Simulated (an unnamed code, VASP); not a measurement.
In2SbAs: VASP beside the unnamed code

```
In Sb As
1.0
     3.00377    0.00000    0.00000
     0.00000    6.03110    0.00000
     0.00000    0.00000    6.22916
In Sb As
2 1 1
Direct
  0.00000 0.00000 0.96418
  0.00000 0.00000 0.45967
  0.00000 0.50000 0.87718
  0.00000 0.50000 0.44898
```

Alike in both runs: functional PBE; k mesh 16 × 8 × 8; occupations gaussian, width 0.1 eV; no spin polarisation.

The unnamed code relaxed the structure, and its values are those at the end. VASP's run is a single point on that final structure, the one shown.

```csv
,VASP,unnamed code
version,VASP 6.6.1,unnamed code
potentials or method,"VASP PAW PBE potentials, release 64 (In_d, Sb, As)","scalar-relativistic, plane waves, PAW"
plane-wave cutoff (eV),500,420
valence electrons in the cell,36,56
```

|  | VASP | unnamed code | unnamed code less VASP |
| --- | --- | --- | --- |
| gap on the k mesh at the Fermi level (eV) | none | none | - |
| pressure (GPa) | 0.0 | 0.0 | -0.03 |
| rms of the force components (eV/Å) | 0.014 | 0.002 | -0.0114 |

A gap of «none» marks a metal or a gap that the smearing closes. VASP's potentials hold 36 valence electrons a cell and the unnamed code's 56, so a difference there can come from the potentials and not from the codes.

Spin-orbit coupling is off throughout.

Time and hardware:

|  | VASP | unnamed code |
| --- | --- | --- |
| wall time | not given | 31 min |
| run on | 1 core | 1 thread |
| processor | virtual AMD Turin | Intel Xeon at 2.5 GHz (Skylake/Cascade Lake) |
| launch command | `mpirun -np 1 vasp_std > vasp.out` | `dft run input.yaml --threads 1 --pin off --max-ram 2560MiB --backend cpu --events-out ev --progress --plain --runs-dir out` |

Each time is that of a single run on a shared host, so it is rough. The unnamed code's time covers its whole relaxation, of 11 steps. The unnamed code was a development build.
